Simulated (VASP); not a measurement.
# C (Fd-3m) in VASP: a series of runs

The runs below take C through single point, relaxation of cell and atoms, with PBE.

Everything below comes from runs of VASP 6.6.1. Logs are shortened: lines on timing, memory, paths and dates and some standing lists are left out, and cuts for length are marked.

## 1. The cell of the first run

It takes space group Fd-3m (No. 227, cubic). Conventional cell: a = 3.561 Å, b = 3.561 Å, c = 3.561 Å, α = 90.00°, β = 90.00°, γ = 90.00°. C (site symmetry -43m) has 4 C at 1.54 Å within 2.1 Å.

## 2. Single point, PBE

File INCAR:

```
SYSTEM = C
ALGO = Normal ; EDIFF = 1E-6
ENCUT = 600 ; GGA = PE
GGA_COMPAT = .False. ; ISIF = 2
ISMEAR = 0 ; LASPH = .True.
LCHARG = .False. ; LREAL = .False.
LWAVE = .False. ; NBANDS = 11
NELM = 120 ; PREC = Accurate
SIGMA = 0.02
```

File KPOINTS:

```
k-points
0
Gamma
  18 18 18
  0 0 0
```

File POSCAR:

```
C
1.0
    0.0000000000      1.7803952785      1.7803952785
    1.7803952785      0.0000000000      1.7803952785
    1.7803952785      1.7803952785      0.0000000000
C
2
Direct
    0.0000000000      0.0000000000      0.0000000000
    0.2500000000      0.2500000000      0.2500000000
```

Potentials or basis: VASP PAW PBE potentials, release 64 (C).

Command:

```
$ cat potpaw_PBE.64/C/POTCAR > POTCAR
$ mpirun -np 1 vasp_std > vasp.out
```

OUTCAR:

```text
SYSTEM = C
   EDIFF = 1E-6
   ENCUT = 600
   GGA = PE
   ISIF = 2
   ISMEAR = 0
   LASPH = .True.
   LREAL = .False.
   NELM = 120
   PREC = Accurate

 ion  position               nearest neighbor table
   1  0.000  0.000  0.000-   2 1.54   2 1.54   2 1.54   2 1.54
   2  0.250  0.250  0.250-   1 1.54   1 1.54   1 1.54   1 1.54

  LATTYP: Found a face centered cubic cell.
 ALAT       =     3.5607905570

  Lattice vectors:

 A1 = (   0.0000000000,   1.7803952785,   1.7803952785)
 A2 = (   1.7803952785,   0.0000000000,   1.7803952785)
 A3 = (   1.7803952785,   1.7803952785,   0.0000000000)

Analysis of symmetry for initial positions (statically):
=====================================================================
 Subroutine PRICEL returns:
 Original cell was already a primitive cell.

 Routine SETGRP: Setting up the symmetry group for a
 face centered cubic supercell.

 Subroutine GETGRP returns: Found 48 space group operations
 (whereof 24 operations were pure point group operations)
 out of a pool of 48 trial point group operations.

The static configuration has the point symmetry T_d .
 The point group associated with its full space group is O_h .

Analysis of symmetry for dynamics (positions and initial velocities):
=====================================================================
 Subroutine PRICEL returns:
 Original cell was already a primitive cell.

 Routine SETGRP: Setting up the symmetry group for a
 face centered cubic supercell.

 Subroutine GETGRP returns: Found 48 space group operations
 (whereof 24 operations were pure point group operations)
 out of a pool of 48 trial point group operations.

The dynamic configuration has the point symmetry T_d .
 The point group associated with its full space group is O_h .

 Subroutine INISYM returns: Found 48 space group operations
 (whereof 24 operations are pure point group operations),
 and found     1 'primitive' translations

----------------------------------------------------------------------------------------

                                     Primitive cell

  volume of cell :      11.2870

  direct lattice vectors                    reciprocal lattice vectors
     0.000000000  1.780395278  1.780395278    -0.280836512  0.280836512  0.280836512
     1.780395278  0.000000000  1.780395278     0.280836512 -0.280836512  0.280836512
     1.780395278  1.780395278  0.000000000     0.280836512  0.280836512 -0.280836512

  length of vectors
     2.517859149  2.517859149  2.517859149     0.486423107  0.486423107  0.486423107

  position of ions in fractional coordinates (direct lattice)
     0.000000000  0.000000000  0.000000000
     0.250000000  0.250000000  0.250000000

  ion indices of the primitive-cell ions
   primitive index   ion index
                 1           1
                 2           2

----------------------------------------------------------------------------------------

 KPOINTS: k-points

Automatic generation of k-mesh.
 Grid dimensions read from file:
 generate k-points for:   18   18   18

 Generating k-lattice:

  Cartesian coordinates                     Fractional coordinates (reciprocal lattice)
    -0.015602028  0.015602028  0.015602028     0.055555556  0.000000000  0.000000000
     0.015602028 -0.015602028  0.015602028     0.000000000  0.055555556  0.000000000
     0.015602028  0.015602028 -0.015602028     0.000000000  0.000000000  0.055555556

  Length of vectors
     0.027023506  0.027023506  0.027023506

  Shift w.r.t. Gamma in fractional coordinates (k-lattice)
     0.000000000  0.000000000  0.000000000

 Subroutine IBZKPT returns following result:
 ===========================================

 Found    195 irreducible k-points:

 Following reciprocal coordinates:
            Coordinates               Weight
  0.000000  0.000000  0.000000      1.000000
  0.055556  0.000000  0.000000      8.000000
  0.111111  0.000000  0.000000      8.000000
  0.166667  0.000000  0.000000      8.000000
  0.222222  0.000000  0.000000      8.000000
  0.277778  0.000000  0.000000      8.000000
[... 16 lines left out ...]
 -0.277778  0.055556  0.000000     24.000000
 -0.222222  0.055556  0.000000     24.000000
 [... further k-points ...]
   k-points           NKPTS =    195   k-points in BZ     NKDIM =    195   number of bands    NBANDS=     11
   number of dos      NEDOS =    301   number of ions     NIONS =      2
   total plane-waves  NPLWV =   8000
   dimension x,y,z NGX =    20 NGY =   20 NGZ =   20
   dimension x,y,z NGXF=    40 NGYF=   40 NGZF=   40
   ions per type =               2
   NGX,Y,Z   is equivalent  to a cutoff of  13.21, 13.21, 13.21 a.u.
   NGXF,Y,Z  is equivalent  to a cutoff of  26.41, 26.41, 26.41 a.u.
 SYSTEM =  C
   PREC   = accura    normal or accurate (medium, high low for compatibility)
   ISTART =      0    job   : 0-new  1-cont  2-samecut
   ICHARG =      2    charge: 1-file 2-atom 10-const
   ISPIN  =      1    spin polarized calculation?
   LNONCOLLINEAR =      F non collinear calculations
   LSORBIT =      F    spin-orbit coupling
   LASPH  =      T    aspherical Exc in radial PAW
   ENCUT  =  600.0 eV  44.10 Ry    6.64 a.u.   5.03  5.03  5.03*2*pi/ulx,y,z
   NELM   =    120;   NELMIN=  2; NELMDL= -5     # of ELM steps
   EDIFF  = 0.1E-05   stopping-criterion for ELM
   LREAL  =      F    real-space projection
   EDIFFG = 0.1E-04   stopping-criterion for IOM
   NSW    =      0    number of steps for IOM
   IBRION =     -1    ionic relax: 0-MD 1-quasi-New 2-CG
   NFREE  =      0    steps in history (QN), initial steepest desc. (CG)
   ISIF   =      2    stress and relaxation
   ISYM   =      2    0-nonsym 1-usesym 2-fastsym
   POTIM  = 0.5000    time-step for ionic-motion
   TEBEG  =    0.0;   TEEND  =   0.0 temperature during run
   PSTRESS=    0.0 pullay stress
   NELECT =       8.0000    total number of electrons
   NUPDOWN=      -1.0000    fix difference up-down
   EMIN   =  10.00;   EMAX   =-10.00  energy-range for DOS
   EFERMI =   0.00;   METHOD = LEGACY
   ISMEAR =     0;   SIGMA  =   0.02  broadening in eV -4-tet -1-fermi 0-gaus
   EFERMI_NEDOS =   21; number of points for ismear=-14 and -15
   IALGO  =     38    algorithm
   IMIX   =      4    mixing-type and parameters
     AMIX     =   0.40;   BMIX     =  1.00
     AMIX_MAG =   1.60;   BMIX_MAG =  1.00
  volume/ion in A,a.u.               =       5.64        38.08
  Fermi-wavevector in a.u.,A,eV,Ry     =   1.459638  2.758315 28.987785  2.130542
  Thomas-Fermi vector in A             =   2.576181
   LORBIT       =      0    0 simple, 1 ext, 2 COOP (PROOUT), +10 PAW based schemes
   GGA     = PE    functional components
   LHFCALC =     F    Hartree Fock is set to
   AEXX    =    0.0000 exact exchange contribution
   IVDW    =     0    specifies the selected vdW correction
   LEPSILON=     F    determine dielectric tensor
   LRPA    =     F    only Hartree local field effects (RPA)
 non-spin polarized calculation
 Gauss-broadening in eV      SIGMA  =   0.02
  energy-cutoff  :      600.00
  volume of cell :       11.29
 maximum number of plane-waves:       388
   NGX =  9   NGY =  9   NGZ =  9

 number of electron       7.9999999 magnetization

 Free energy of the ion-electron system (eV)
  ---------------------------------------------------
  ext. energy  EPLUGINS =         0.00000000
  ---------------------------------------------------
  free energy    TOTEN  =       -18.18880597 eV

  energy without entropy =      -18.18880597  energy(sigma->0) =      -18.18880597

 E-fermi :  10.0506     XC(G=0): -13.2759

 val. band max:        9.8010865924   @ k =   0.0000   0.0000   0.0000
 cond. band min:      13.9604015315   @ k =   0.3889   0.3889   0.0000
 fundamental gap:      4.1593149391
 Fermi energy:        10.0506307313

 k-point     1 :       0.0000    0.0000    0.0000
  band No.  band energies     occupation
      1     -11.7428      2.00000
      2       9.8011      2.00000
      3       9.8011      2.00000
      4       9.8011      2.00000
      5      15.4051      0.00000
      6      15.4051      0.00000
      7      15.4051      0.00000
      8      23.2474      0.00000
      9      29.1603      0.00000
     10      36.3923      0.00000
     11      36.3923      0.00000

 k-point     2 :       0.0556    0.0000    0.0000
  band No.  band energies     occupation
      1     -11.6572      2.00000
      2       9.2088      2.00000
      3       9.6488      2.00000
      4       9.6488      2.00000
      5      15.6039      0.00000
      6      15.6039      0.00000
      7      15.7687      0.00000
      8      23.3190      0.00000
      9      29.3090      0.00000
     10      35.0052      0.00000
     11      35.0052      0.00000

 k-point     3 :       0.1111    0.0000    0.0000
  band No.  band energies     occupation
      1     -11.4002      2.00000
      2       7.7973      2.00000
      3       9.2626      2.00000
      4       9.2626      2.00000
      5      16.1129      0.00000
      6      16.1129      0.00000
      7      16.5118      0.00000
      8      23.5319      0.00000
      9      29.6953      0.00000
     10      33.6078      0.00000
     11      33.6078      0.00000
[... 267 lines left out ...]
 k-point    23 :      -0.2778    0.0556    0.0000
  band No.  band energies     occupation
      1      -9.2637      2.00000
      2       1.6649      2.00000
      3       6.9800      2.00000
      4       7.9653      2.00000
      5      17.7044      0.00000
      6      18.3536      0.00000
      7      18.4943      0.00000
      8      24.6381      0.00000
      9      30.7695      0.00000
     10      31.4332      0.00000
     11      33.4911      0.00000

 k-point    24 :      -0.2222    0.0556    0.0000
  band No.  band energies     occupation
      1     -10.0706      2.00000
      2       3.5390      2.00000
      3       7.3357      2.00000
      4       8.4458      2.00000
      5      17.2119      0.00000
      6      18.0380      0.00000
      7      18.1502      0.00000
      8      24.2379      0.00000
      9      30.6503      0.00000
     10      31.0945      0.00000
     11      33.0652      0.00000

 [... further k-points ...]

------------------------ aborting loop because EDIFF is reached ----------------------------------------

  FORCE on cell =-STRESS in cart. coord.  units (eV):
  Direction    XX          YY          ZZ          XY          YZ          ZX
  --------------------------------------------------------------------------------------
  -------------------------------------------------------------------------------------
  Total        0.2825535      0.2825535      0.2825535     -0.0000000      0.0000000      0.0000000
  in kB       40.1080947     40.1080947     40.1080947     -0.0000000      0.0000000      0.0000000
  external PRESSURE =      40.1080947 kB  Pullay stress =       0.0000000 kB

 VOLUME and BASIS-vectors are now :
 -----------------------------------------------------------------------------
  energy-cutoff  :      600.00
  volume of cell :       11.29
      direct lattice vectors                 reciprocal lattice vectors
     0.000000000  1.780395278  1.780395278    -0.280836512  0.280836512  0.280836512
     1.780395278  0.000000000  1.780395278     0.280836512 -0.280836512  0.280836512
     1.780395278  1.780395278  0.000000000     0.280836512  0.280836512 -0.280836512

 POSITION                                       TOTAL-FORCE (eV/Angst)
 -----------------------------------------------------------------------------------
      0.00000      0.00000      0.00000        -0.000000     -0.000000     -0.000000
      0.89020      0.89020      0.89020         0.000000      0.000000      0.000000
 -----------------------------------------------------------------------------------
    total drift:                                0.000000      0.000000      0.000000

  FREE ENERGIE OF THE ION-ELECTRON SYSTEM (eV)
  ---------------------------------------------------
  free  energy   TOTEN  =       -18.1888059690 eV

  energy  without entropy=      -18.1888059690  energy(sigma->0) =      -18.18880597
```

It took 16 s on 1 thread of Intel Xeon (Emerald Rapids), shared host; peak memory 0.13 GiB.

What came out:

```
Free energy            : -18.1888 eV
Pressure               : 4.0 GPa
Band gap on the k mesh : 4.16 eV (least direct gap 5.60 eV)
```

Caveat: the cell stands under pressure.

## 3. Relaxation of cell and atoms, PBE, target pressure 1e-06 GPa, at which the enthalpy is minimised

This run uses another cell than the first one, of 5.68 Å³/atom.

File INCAR:

```
SYSTEM = C
  PREC = Accurate
  ENCUT = 600
  EDIFF = 1E-7
  ISMEAR = 0
  SIGMA = 0.02
  LREAL = .FALSE.
  LASPH = .TRUE.
  NELM = 120
  ALGO = Normal
  ISIF = 3
  LWAVE = .FALSE.
  LCHARG = .FALSE.
  GGA = PE
  IBRION = 2
  NSW = 70
  EDIFFG = -0.004
  PSTRESS = 9.999999999999999e-06
  GGA_COMPAT = .FALSE.
  NELMIN = 4
```

File KPOINTS:

```
Automatic mesh
0
G
  18 18 18
  0 0 0
```

File POSCAR:

```
C
1.0
    0.0000000000      1.7844285818      1.7844285818
    1.7844285818      0.0000000000      1.7844285818
    1.7844285818      1.7844285818      0.0000000000
C
2
Direct
    0.0000000000      0.0000000000      0.0000000000
    0.2500000000      0.2500000000      0.2500000000
```

Potentials or basis: VASP PAW PBE potentials, release 64 (C).

Command:

```
$ cat potpaw_PBE.64/C/POTCAR > POTCAR
$ mpirun -np 1 vasp_std > vasp.out
```

OUTCAR:

```text
SYSTEM = C
   PREC = Accurate
   ENCUT = 600
   EDIFF = 1E-7
   ISMEAR = 0
   LREAL = .FALSE.
   LASPH = .TRUE.
   NELM = 120
   ISIF = 3
   GGA = PE
   IBRION = 2
   NSW = 70
   EDIFFG = -0.004
   PSTRESS = 9.999999999999999e-06
   NELMIN = 4

 ion  position               nearest neighbor table
   1  0.000  0.000  0.000-   2 1.55   2 1.55   2 1.55   2 1.55
   2  0.250  0.250  0.250-   1 1.55   1 1.55   1 1.55   1 1.55

  LATTYP: Found a face centered cubic cell.
 ALAT       =     3.5688571636

  Lattice vectors:

 A1 = (   0.0000000000,   1.7844285818,   1.7844285818)
 A2 = (   1.7844285818,   0.0000000000,   1.7844285818)
 A3 = (   1.7844285818,   1.7844285818,   0.0000000000)

Analysis of symmetry for initial positions (statically):
=====================================================================
 Subroutine PRICEL returns:
 Original cell was already a primitive cell.

 Routine SETGRP: Setting up the symmetry group for a
 face centered cubic supercell.

 Subroutine GETGRP returns: Found 48 space group operations
 (whereof 24 operations were pure point group operations)
[... 174 lines left out ...]
  -------------------------------------------------------------------------------------
  Total        0.0706568      0.0706568      0.0706568      0.0000000      0.0000000     -0.0000000
  in kB        9.9617833      9.9617833      9.9617833      0.0000000      0.0000000     -0.0000000
  external PRESSURE =       9.9617733 kB  Pullay stress =       0.0000100 kB
[... 63 lines left out ...]
--------------------------------------- Ionic step        3  -------------------------------------------

 number of electron       7.9999999 magnetization

 Free energy of the ion-electron system (eV)
  ---------------------------------------------------
  ext. energy  EPLUGINS =         0.00000000
  ---------------------------------------------------
  free energy    TOTEN  =       -18.19039968 eV

  energy without entropy =      -18.19039968  energy(sigma->0) =      -18.19039968

 E-fermi :   9.8575     XC(G=0): -13.2303

 val. band max:        9.6699586980   @ k =   0.0000   0.0000   0.0000
 cond. band min:      13.8098207409   @ k =   0.3889   0.3889   0.0000
 fundamental gap:      4.1398620429
 Fermi energy:         9.8575404644

 k-point     1 :       0.0000    0.0000    0.0000
  band No.  band energies     occupation
      1     -11.7521      2.00000
      2       9.6700      2.00000
      3       9.6700      2.00000
      4       9.6700      2.00000
      5      15.2490      0.00000
      6      15.2490      0.00000
      7      15.2490      0.00000
      8      22.9086      0.00000
[... 243 lines left out ...]
 k-point    24 :      -0.2222    0.0556    0.0000
  band No.  band energies     occupation
      1     -10.0905      2.00000
      2       3.4484      2.00000
      3       7.2257      2.00000
      4       8.3262      2.00000
      5      17.0417      0.00000
      6      17.8535      0.00000
      7      17.9432      0.00000
      8      23.9600      0.00000

 [... further k-points ...]

------------------------ aborting loop because EDIFF is reached ----------------------------------------

  FORCE on cell =-STRESS in cart. coord.  units (eV):
  Direction    XX          YY          ZZ          XY          YZ          ZX
  --------------------------------------------------------------------------------------
  -------------------------------------------------------------------------------------
  Total        0.0007874      0.0007874      0.0007874     -0.0000000      0.0000000      0.0000000
  in kB        0.1107583      0.1107583      0.1107583     -0.0000000      0.0000000      0.0000000
  external PRESSURE =       0.1107483 kB  Pullay stress =       0.0000100 kB
[... 21 lines left out ...]
  energy  without entropy=      -18.1903996768  energy(sigma->0) =      -18.19039968

  enthalpy is  TOTEN    =       -18.1903996057 eV   P V=        0.0000000711

 reached required accuracy - stopping structural energy minimisation
```

OSZICAR:

```text
N       E                     dE             d eps       ncg     rms          rms(c)
DAV:   1     0.261243428046E+01    0.26124E+01   -0.55860E+03  3192   0.111E+03
DAV:   2    -0.186796984244E+02   -0.21292E+02   -0.20683E+02  4888   0.121E+02
[... 18 lines left out ...]
   2 F= -.18190277E+02 E0= -.18190277E+02  d E =0.430420E-04
       N       E                     dE             d eps       ncg     rms          rms(c)
DAV:   1    -0.181904351179E+02   -0.15827E-03   -0.24919E-03  3736   0.520E-01    0.451E-02
DAV:   2    -0.181904092559E+02    0.25862E-04   -0.21186E-05  3464   0.455E-02    0.234E-02
DAV:   3    -0.181903996192E+02    0.96367E-05   -0.21424E-05  3384   0.368E-02    0.366E-03
DAV:   4    -0.181903996768E+02   -0.57596E-07   -0.41933E-08  2968   0.288E-03
   3 F= -.18190400E+02 E0= -.18190400E+02  d E =-.798000E-04
```

It used 41 s of CPU time on 1 thread of Intel(R) Xeon(R) Processor (Emerald Rapids) (shared host).

Results:

```yaml
Free_energy: -18.1904 eV
Relaxed_volume: 5.69 Å³/atom
Relaxed_cell: a = 2.525 Å, b = 2.525 Å, c = 2.525 Å, α = 60.00°, β = 60.00°, γ = 60.00°
Space_group_after_relaxing_to_0.1_Å: Fd-3m (No. 227)
Energy_change_on_relaxing_the_run_minimises_the_enthalpy: -0.0 meV/atom
Ionic_steps: 3
Pressure_after_relaxing: 0.0 GPa
Band_gap_on_the_k_mesh: 4.14 eV (least direct gap 5.58 eV)
```

Final structure:
```yaml
crystal:
  lattice:
    - [0.00000, 1.78578, 1.78578]
    - [1.78578, 0.00000, 1.78578]
    - [1.78578, 1.78578, 0.00000]
  atoms:
    - { symbol: C, position: [0.00000, 0.00000, 0.00000] }
    - { symbol: C, position: [0.25000, 0.25000, 0.25000] }
```

Caveat: the cell is relaxed towards a set pressure, so the run minimises the enthalpy, not the energy. A k mesh can miss the band edges.
